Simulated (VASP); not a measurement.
# ZnSi11N15 (a cell with a defect) in VASP: settings compared, part 3 of 3

VASP 6.6.1. Earlier steps stand in the parts before.

## (7) Single point, PBEsol

The input, INCAR:

```
SYSTEM = ZnSi11N15
PREC = Accurate ; ENCUT = 520
EDIFF = 1E-6 ; ISMEAR = -1
SIGMA = 0.01 ; LREAL = .FALSE.
LASPH = .TRUE. ; NELM = 120
ALGO = Normal ; ISIF = 2
LWAVE = .FALSE. ; LCHARG = .TRUE.
GGA = PS ; LELF = .TRUE.
LVHAR = .TRUE. ; NELECT = 130.0
NBANDS = 84 ; GGA_COMPAT = .FALSE.
```

The input, KPOINTS:

```
Automatic mesh
0
Gamma
  1 1 1
  0.25 0.25 0.25
```

The input, POSCAR:

```
ZnSi11N15
1.0
    7.6633883300      0.0000000000      0.0000000000
   -3.8316941700      6.6366889800      0.0000000000
    0.0000000000      0.0000000000      5.8522780000
Si N Zn
11 15 1
Direct
    0.2227068000      0.8120130700      0.3605993300
    0.4004574900      0.2301888400      0.1255024500
    0.8089401700      0.5788025000      0.1253129900
    0.1778444300      0.4041836300      0.3666929200
    0.5885912100      0.7638919400      0.3653686200
    0.7675378600      0.1810773000      0.1246753500
    0.2225865100      0.8118554900      0.8869410900
    0.9288565100      0.7336920700      0.6245333300
    0.1786132200      0.4043193400      0.8803798100
    0.5886342000      0.7644708000      0.8812138100
    0.8103415200      0.1019780600      0.6237838300
    0.3328985700      0.6653998300      0.3762653600
    0.6567752300      0.3242046700      0.1286460000
    0.9603903600      0.6552654200      0.3625563200
    0.2987895100      0.9665324800      0.1239932300
    0.6720454000      0.7027137400      0.1232941800
    0.3406311900      0.3187785100      0.3557860800
    0.0263230400      0.3351463000      0.1229527700
    0.6943419200      0.0275755400      0.3673587800
    0.3328504400      0.6654072200      0.8652073100
    0.9597424200      0.6558924500      0.8873377400
    0.2096676400      0.9142247700      0.6240967600
    0.7134604000      0.7585360800      0.6236651000
    0.3437918200      0.3214023300      0.8946107200
    0.0338142500      0.3173179900      0.6239606100
    0.6932601800      0.0287578300      0.8799619100
    0.3600455200      0.2061355700      0.6253975800
```

Potentials or basis: VASP PAW PBE potentials, release 64 (Si, N, Zn).

On the command line:

```console
$ cat potpaw_PBE.64/Si/POTCAR potpaw_PBE.64/N/POTCAR potpaw_PBE.64/Zn/POTCAR > POTCAR
$ mpirun -np 1 vasp_std > vasp.out
```

OUTCAR:

```text
SYSTEM = ZnSi11N15
   PREC = Accurate
   ENCUT = 520
   EDIFF = 1E-6
   ISMEAR = -1
   LREAL = .FALSE.
   LASPH = .TRUE.
   NELM = 120
   ISIF = 2
   GGA = PS
   NELECT = 130.0

 ion  position               nearest neighbor table
   1  0.223  0.812  0.361-  12 1.71  15 1.72  14 1.75  22 1.75   8 2.54   7 2.77   4 2.97   5 3.01
                            27 3.07   3 3.08   7 3.08   2 3.11
   2  0.400  0.230  0.126-  17 1.67  24 1.68  13 1.72  15 1.77   3 2.93  27 2.94  27 2.94   4 2.99
                             9 3.00   6 3.02   1 3.11   7 3.12
   3  0.809  0.579  0.125-  13 1.70  14 1.71  21 1.72  16 1.73   6 2.90   2 2.93   5 3.04  10 3.05
[... 745 lines left out ...]
  in kB      -19.8166682     -4.4327141      9.4590054    -24.8860895      0.1503671      0.0182951
  external PRESSURE =      -4.9301256 kB  Pullay stress =       0.0000000 kB

 VOLUME and BASIS-vectors are now :
 -----------------------------------------------------------------------------
  energy-cutoff  :      520.00
  volume of cell :      297.64
      direct lattice vectors                 reciprocal lattice vectors
     7.663388330  0.000000000  0.000000000     0.130490582  0.075338772  0.000000000
    -3.831694170  6.636688980  0.000000000     0.000000000  0.150677545  0.000000000
     0.000000000  0.000000000  5.852278000     0.000000000  0.000000000  0.170873632

 POSITION                                       TOTAL-FORCE (eV/Angst)
 -----------------------------------------------------------------------------------
     -1.40470      5.38908      2.11033        -0.053998     -0.044693      0.039014
      2.18685      1.52769      0.73448        -0.018061      0.069781     -0.039200
      3.98143      3.84133      0.73337        -0.016366     -0.065785     -0.046120
     -0.18582      2.68244      2.14599        -0.064256      0.041876      0.025149
      1.58360      5.06971      2.13824         0.051406     -0.062686      0.030477
      5.18811      1.20175      0.72963         0.065898      0.034817     -0.084262
[... 19 lines left out ...]
      5.20253      0.19086      5.14978         0.014183      0.003766      0.119644
      1.96932      1.36806      3.66000        -0.184728     -0.018739      0.008118
 -----------------------------------------------------------------------------------
    total drift:                               -0.000707      0.001228     -0.000161

  FREE ENERGIE OF THE ION-ELECTRON SYSTEM (eV)
  ---------------------------------------------------
  free  energy   TOTEN  =      -228.2996419255 eV

  energy  without entropy=     -228.2996419255  energy(sigma->0) =     -228.29964193
```

OSZICAR:

```text
N       E                     dE             d eps       ncg     rms          rms(c)
DAV:   1     0.914505069279E+03    0.91451E+03   -0.61043E+04  1008   0.150E+03
DAV:   2    -0.132392404776E+03   -0.10469E+04   -0.97816E+03  1184   0.358E+02
DAV:   3    -0.254779700754E+03   -0.12239E+03   -0.12084E+03  1112   0.132E+02
DAV:   4    -0.259726417424E+03   -0.49467E+01   -0.49105E+01  1248   0.286E+01
DAV:   5    -0.259887966069E+03   -0.16155E+00   -0.16133E+00  1344   0.500E+00    0.408E+01
DAV:   6    -0.228577018160E+03    0.31311E+02   -0.10777E+02  1424   0.552E+01    0.192E+01
DAV:   7    -0.228643080402E+03   -0.66062E-01   -0.16749E+01  1152   0.142E+01    0.983E+00
DAV:   8    -0.228353426521E+03    0.28965E+00   -0.16272E+00  1376   0.673E+00    0.389E+00
DAV:   9    -0.228296919282E+03    0.56507E-01   -0.26122E-01  1264   0.212E+00    0.743E-01
DAV:  10    -0.228296913264E+03    0.60182E-05   -0.65451E-02  1224   0.100E+00    0.439E-01
DAV:  11    -0.228298570472E+03   -0.16572E-02   -0.79222E-03  1192   0.536E-01    0.235E-01
DAV:  12    -0.228299452263E+03   -0.88179E-03   -0.15417E-03  1152   0.158E-01    0.717E-02
DAV:  13    -0.228299601215E+03   -0.14895E-03   -0.38966E-04  1424   0.130E-01    0.270E-02
DAV:  14    -0.228299619110E+03   -0.17895E-04   -0.52804E-05  1400   0.775E-02    0.163E-02
DAV:  15    -0.228299635388E+03   -0.16278E-04   -0.24047E-05  1192   0.296E-02    0.660E-03
DAV:  16    -0.228299640400E+03   -0.50117E-05   -0.67496E-06  1152   0.171E-02    0.308E-03
DAV:  17    -0.228299641603E+03   -0.12029E-05   -0.13044E-06   776   0.870E-03    0.159E-03
DAV:  18    -0.228299641926E+03   -0.32269E-06   -0.76093E-07   768   0.568E-03
   1 F= -.22829964E+03 E0= -.22829964E+03  d E =-.642185E-11
```

stdout:

```text
POSCAR found type information on POSCAR SiN Zn
 POSCAR found :  3 types and      27 ions
 scaLAPACK will be used
 -----------------------------------------------------------------------------
|                                                                             |
|                                                                             |
|     You have a (more or less) 'large supercell' and for larger cells it     |
|     might be more efficient to use real-space projection operators.         |
|     Therefore, try LREAL= Auto in the INCAR file.                           |
|     Mind: For very accurate calculation, you might also keep the            |
|     reciprocal projection scheme (i.e. LREAL=.FALSE.).                      |
|                                                                             |
 -----------------------------------------------------------------------------

 -----------------------------------------------------------------------------
|                                                                             |
|                                                                             |
|     You enforced a specific xc type in the INCAR file but a different       |
|     I HOPE YOU KNOW WHAT YOU ARE DOING!                                     |
|                                                                             |
 -----------------------------------------------------------------------------

 LDA part: xc-table for (Slater+PW92), standard interpolation
 POSCAR, INCAR and KPOINTS ok, starting setup
 FFT: planning ... GRIDC
 FFT: planning ... GRID_SOFT
 FFT: planning ... GRID
 WAVECAR not read
 entering main loop
 the old and the new charge density differ
 old charge density:   131.00000 new  130.00000
    0.408E+01
```

Wall time 4.1 min (1 thread of Intel Xeon Platinum 8375C at 2.90GHz (Ice Lake), shared host); peak memory 0.45 GiB.

What came out:

```
Free energy   : -228.2996 eV
Largest force : 0.186 eV/Å
```

Forces in eV/Å, atoms in the order of the input:
```
Si  -0.054 -0.045  0.039
Si  -0.018  0.070 -0.039
Si  -0.016 -0.066 -0.046
Si  -0.064  0.042  0.025
Si   0.051 -0.063  0.030
Si   0.066  0.035 -0.084
Si  -0.032 -0.059  0.031
Si   0.057 -0.021  0.011
Si  -0.027  0.052 -0.042
Si   0.027 -0.083  0.000
Si   0.081  0.064  0.029
N   -0.049 -0.054  0.078
N    0.055  0.086 -0.072
N    0.012  0.099  0.017
N    0.039 -0.064 -0.027
N    0.023 -0.021  0.032
N    0.093 -0.038  0.026
N   -0.107 -0.060  0.070
N   -0.024  0.075 -0.091
N   -0.038 -0.012  0.079
N    0.098  0.089 -0.094
N    0.063  0.128 -0.013
N   -0.127  0.057  0.006
N    0.047 -0.074 -0.069
N    0.017 -0.123 -0.024
N    0.014  0.004  0.120
Zn  -0.185 -0.019  0.008
```

Caveat: the cell carries a net charge on a neutralising background, which shifts energy and pressure; the cell is charged against a uniform background, so pressure and absolute levels hang on convention; the PAW data sets were made with another functional, which shifts forces and pressure a little.
